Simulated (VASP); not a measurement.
# Al3Sb2P (P4mm) in VASP: further runs, part 2 of 3

VASP 6.6.1. The steps go on from the part before.

### 3 Single point, PBE

File INCAR:

```
PREC = Accurate
ENCUT = 520
EDIFF = 1E-7
ISMEAR = 0
SIGMA = 0.1
LREAL = F
LASPH = T
NELM = 60
ALGO = Normal
ISIF = 2
LWAVE = F
LCHARG = F
GGA = PE
NBANDS = 21
```

File KPOINTS:

```
Automatic mesh
0
Gamma
  10 10 6
```

File POSCAR:

```
Al3Sb2P
1.0
    4.0782979001      0.0000000000      0.0000000000
    0.0000000000      4.0782979001      0.0000000000
    0.0000000000      0.0000000000      8.5986277610
Al Sb P
3 2 1
Direct
    0.5000000000      0.0000000000      1.0160244852
    0.0000000000      0.5000000000      1.0160244852
    0.0000000000      0.0000000000      0.2155559978
    0.5000000000      0.5000000000      0.3732975594
    0.0000000000      0.0000000000      0.5263245304
    0.5000000000      0.5000000000      0.8527729721
```

Potentials or basis: VASP PAW PBE potentials, release 64 (Al, Sb, P).

Command:

```console
$ cat potpaw_PBE.64/Al/POTCAR potpaw_PBE.64/Sb/POTCAR potpaw_PBE.64/P/POTCAR > POTCAR
$ mpirun -np 1 vasp_std > vasp.out
```

OUTCAR:

```text
PREC = Accurate
   ENCUT = 520
   EDIFF = 1E-7
   ISMEAR = 0
   LREAL = F
   LASPH = T
   NELM = 60
   ISIF = 2
   GGA = PE

 ion  position               nearest neighbor table
   1  0.500  0.000  0.016-   6 2.48   6 2.48   3 2.66   3 2.66   2 2.88   2 2.88   2 2.88   2 2.88

   2  0.000  0.500  0.016-   6 2.48   6 2.48   3 2.66   3 2.66   1 2.88   1 2.88   1 2.88   1 2.88

   3  0.000  0.000  0.216-   1 2.66   2 2.66   2 2.66   1 2.66   5 2.67   4 3.19   4 3.19   4 3.19
                             4 3.19
   4  0.500  0.500  0.373-   5 3.17   5 3.17   5 3.17   5 3.17   3 3.19   3 3.19   3 3.19   3 3.19

   5  0.000  0.000  0.526-   3 2.67   4 3.17   4 3.17   4 3.17   4 3.17
   6  0.500  0.500  0.853-   1 2.48   2 2.48   1 2.48   2 2.48

  LATTYP: Found a simple tetragonal cell.
 ALAT       =     4.0782979001
 C/A-ratio  =     2.1083863836

  Lattice vectors:

 A1 = (   4.0782979001,   0.0000000000,   0.0000000000)
 A2 = (   0.0000000000,   4.0782979001,   0.0000000000)
 A3 = (   0.0000000000,   0.0000000000,   8.5986277610)

Analysis of symmetry for initial positions (statically):
=====================================================================
 Subroutine PRICEL returns:
 Original cell was already a primitive cell.

 Routine SETGRP: Setting up the symmetry group for a
 simple tetragonal supercell.

 Subroutine GETGRP returns: Found  8 space group operations
 (whereof  8 operations were pure point group operations)
 out of a pool of 16 trial point group operations.

The static configuration has the point symmetry C_4v.

Analysis of symmetry for dynamics (positions and initial velocities):
=====================================================================
 Subroutine PRICEL returns:
 Original cell was already a primitive cell.

 Routine SETGRP: Setting up the symmetry group for a
 simple tetragonal supercell.

 Subroutine GETGRP returns: Found  8 space group operations
 (whereof  8 operations were pure point group operations)
 out of a pool of 16 trial point group operations.

The dynamic configuration has the point symmetry C_4v.

 Subroutine INISYM returns: Found  8 space group operations
 (whereof  8 operations are pure point group operations),
 and found     1 'primitive' translations

----------------------------------------------------------------------------------------

                                     Primitive cell

  volume of cell :     143.0168

  direct lattice vectors                    reciprocal lattice vectors
     4.078297900  0.000000000  0.000000000     0.245200332  0.000000000  0.000000000
     0.000000000  4.078297900  0.000000000     0.000000000  0.245200332  0.000000000
     0.000000000  0.000000000  8.598627761     0.000000000  0.000000000  0.116297627

  length of vectors
     4.078297900  4.078297900  8.598627761     0.245200332  0.245200332  0.116297627

  position of ions in fractional coordinates (direct lattice)
     0.500000000  0.000000000  0.016024485
     0.000000000  0.500000000  0.016024485
     0.000000000  0.000000000  0.215555998
     0.500000000  0.500000000  0.373297559
     0.000000000  0.000000000  0.526324530
     0.500000000  0.500000000  0.852772972

  ion indices of the primitive-cell ions
   primitive index   ion index
[... 26 lines left out ...]
     0.000000000  0.000000000  0.000000000

 Subroutine IBZKPT returns following result:
 ===========================================

 Found     84 irreducible k-points:

 Following reciprocal coordinates:
            Coordinates               Weight
  0.000000  0.000000  0.000000      1.000000
  0.100000  0.000000  0.000000      4.000000
  0.200000  0.000000  0.000000      4.000000
  0.300000  0.000000  0.000000      4.000000
  0.400000  0.000000  0.000000      4.000000
  0.500000  0.000000  0.000000      2.000000
[... 16 lines left out ...]
  0.100000  0.000000  0.166667      8.000000
  0.200000  0.000000  0.166667      8.000000
 [... further k-points ...]
   k-points           NKPTS =     84   k-points in BZ     NKDIM =     84   number of bands    NBANDS=     21
   number of dos      NEDOS =    301   number of ions     NIONS =      6
   total plane-waves  NPLWV =  57600
   dimension x,y,z NGX =    30 NGY =   30 NGZ =   64
   dimension x,y,z NGXF=    60 NGYF=   60 NGZF=  128
   ions per type =               3   2   1
   NGX,Y,Z   is equivalent  to a cutoff of  12.23, 12.23, 12.37 a.u.
   NGXF,Y,Z  is equivalent  to a cutoff of  24.46, 24.46, 24.75 a.u.
 SYSTEM =  unknown system
   PREC   = accura    normal or accurate (medium, high low for compatibility)
   ISTART =      0    job   : 0-new  1-cont  2-samecut
   ICHARG =      2    charge: 1-file 2-atom 10-const
   ISPIN  =      1    spin polarized calculation?
   LNONCOLLINEAR =      F non collinear calculations
   LSORBIT =      F    spin-orbit coupling
   LASPH  =      T    aspherical Exc in radial PAW
   ENCUT  =  520.0 eV  38.22 Ry    6.18 a.u.   7.58  7.58 15.99*2*pi/ulx,y,z
   NELM   =     60;   NELMIN=  2; NELMDL= -5     # of ELM steps
   EDIFF  = 0.1E-06   stopping-criterion for ELM
   LREAL  =      F    real-space projection
   EDIFFG = 0.1E-05   stopping-criterion for IOM
   NSW    =      0    number of steps for IOM
   IBRION =     -1    ionic relax: 0-MD 1-quasi-New 2-CG
   NFREE  =      0    steps in history (QN), initial steepest desc. (CG)
   ISIF   =      2    stress and relaxation
   ISYM   =      2    0-nonsym 1-usesym 2-fastsym
   POTIM  = 0.5000    time-step for ionic-motion
   TEBEG  =    0.0;   TEEND  =   0.0 temperature during run
   PSTRESS=    0.0 pullay stress
   NELECT =      24.0000    total number of electrons
   NUPDOWN=      -1.0000    fix difference up-down
   EMIN   =  10.00;   EMAX   =-10.00  energy-range for DOS
   EFERMI =   0.00;   METHOD = LEGACY
   ISMEAR =     0;   SIGMA  =   0.10  broadening in eV -4-tet -1-fermi 0-gaus
   EFERMI_NEDOS =   21; number of points for ismear=-14 and -15
   IALGO  =     38    algorithm
   IMIX   =      4    mixing-type and parameters
     AMIX     =   0.40;   BMIX     =  1.00
     AMIX_MAG =   1.60;   BMIX_MAG =  1.00
  volume/ion in A,a.u.               =      23.84       160.85
  Fermi-wavevector in a.u.,A,eV,Ry     =   0.902990  1.706404 11.094065  0.815391
  Thomas-Fermi vector in A             =   2.026261
   LORBIT       =      0    0 simple, 1 ext, 2 COOP (PROOUT), +10 PAW based schemes
   GGA     = PE    functional components
   LHFCALC =     F    Hartree Fock is set to
   AEXX    =    0.0000 exact exchange contribution
   IVDW    =     0    specifies the selected vdW correction
   LEPSILON=     F    determine dielectric tensor
   LRPA    =     F    only Hartree local field effects (RPA)
 non-spin polarized calculation
 Gauss-broadening in eV      SIGMA  =   0.10
  energy-cutoff  :      520.00
  volume of cell :      143.02
 maximum number of plane-waves:      3880
   NGX = 15   NGY = 15   NGZ = 31

 number of electron      23.9999997 magnetization

 Free energy of the ion-electron system (eV)
  ---------------------------------------------------
  ext. energy  EPLUGINS =         0.00000000
  ---------------------------------------------------
  free energy    TOTEN  =       -24.41378990 eV

  energy without entropy =      -24.39813716  energy(sigma->0) =      -24.40596353

 E-fermi :   6.0994     XC(G=0):  -9.3343

 val. band max:        6.0962990219   @ k =   0.2000   0.1000   0.3333
 cond. band min:       6.0998771229   @ k =   0.5000   0.1000   0.0000
 fundamental gap:      0.0035781010
 Fermi energy:         6.0993920047

 k-point     1 :       0.0000    0.0000    0.0000
  band No.  band energies     occupation
      1      -5.9587      2.00000
      2      -5.2687      2.00000
      3      -2.1264      2.00000
      4       0.0793      2.00000
      5       2.9274      2.00000
      6       2.9274      2.00000
[... 565 lines left out ...]
     20      10.8217      0.00000
     21      11.1596      0.00000

 [... further k-points ...]
[... 5 lines left out ...]
  --------------------------------------------------------------------------------------
  -------------------------------------------------------------------------------------
  Total       -0.0341055     -0.0341055      0.0345237      0.0000000      0.0000000      0.0000000
  in kB       -0.3820740     -0.3820740      0.3867592      0.0000000      0.0000000      0.0000000
  external PRESSURE =      -0.1257963 kB  Pullay stress =       0.0000000 kB

 VOLUME and BASIS-vectors are now :
 -----------------------------------------------------------------------------
  energy-cutoff  :      520.00
  volume of cell :      143.02
      direct lattice vectors                 reciprocal lattice vectors
     4.078297900  0.000000000  0.000000000     0.245200332  0.000000000  0.000000000
     0.000000000  4.078297900  0.000000000     0.000000000  0.245200332  0.000000000
     0.000000000  0.000000000  8.598627761     0.000000000  0.000000000  0.116297627

 POSITION                                       TOTAL-FORCE (eV/Angst)
 -----------------------------------------------------------------------------------
      2.03915      0.00000      0.13779         0.000000     -0.000000     -0.006881
      0.00000      2.03915      0.13779        -0.000000      0.000000     -0.006881
      0.00000      0.00000      1.85349        -0.000000      0.000000     -0.025096
      2.03915      2.03915      3.20985        -0.000000     -0.000000     -0.007247
      0.00000      0.00000      4.52567        -0.000000      0.000000      0.029865
      2.03915      2.03915      7.33268        -0.000000      0.000000      0.016241
 -----------------------------------------------------------------------------------
    total drift:                                0.000000      0.000000      0.000014

  FREE ENERGIE OF THE ION-ELECTRON SYSTEM (eV)
  ---------------------------------------------------
  free  energy   TOTEN  =       -24.4137898968 eV

  energy  without entropy=      -24.3981371577  energy(sigma->0) =      -24.40596353
```

stdout:

```text
POSCAR found type information on POSCAR AlSbP
 POSCAR found :  3 types and       6 ions
 scaLAPACK will be used
 LDA part: xc-table for (Slater+PW92), standard interpolation
 POSCAR, INCAR and KPOINTS ok, starting setup
 FFT: planning ... GRIDC
 FFT: planning ... GRID_SOFT
 FFT: planning ... GRID
 WAVECAR not read
 entering main loop
```

It took 6.7 min on 1 thread of Intel Xeon 8259CL, shared host; peak memory 0.4 GiB.

What came out:

* Free energy: -24.4138 eV
* Pressure: 0.0 GPa
* Largest force: 0.030 eV/Å
* Band gap on the k mesh: zero (bands 12 and 13 overlap by 1.95 eV)

Forces on the atoms (eV/Å):
```
Al   0.000  0.000 -0.007
Al   0.000  0.000 -0.007
Al   0.000  0.000 -0.025
Sb   0.000  0.000 -0.007
Sb   0.000  0.000  0.030
P    0.000  0.000  0.016
```

Stress tensor (GPa, compression positive):
```
-0.04  0.00  0.00
 0.00 -0.04  0.00
 0.00  0.00  0.04
```

Levels at points of the mesh, in eV from the Fermi level:
```tsv
k point	band 9	band 10	band 11	band 12	band 13	band 14	band 15	band 16
(0.00, 0.00, 0.00)	-2.11	-2.11	-0.48	-0.29	0.59	0.59	1.11	2.24
(0.50, 0.00, 0.00)	-1.94	-1.13	-0.23	-0.08	0.57	0.77	1.57	1.76
(0.50, 0.50, 0.00)	-3.47	-2.70	-2.35	-2.35	-0.52	1.61	1.89	1.89
(0.00, 0.00, 0.50)	-2.29	-1.21	-0.69	-0.27	0.97	0.97	1.89	2.06
(0.50, 0.00, 0.50)	-2.34	-0.16	-0.15	-0.13	0.61	0.72	1.12	2.08
(0.50, 0.50, 0.50)	-3.07	-2.27	-1.80	-1.80	-1.43	0.41	0.73	0.73
```

Caveat: spin-orbit coupling is left out, which moves the levels of the heavy elements.

(Part 2 of 3 ends here.)
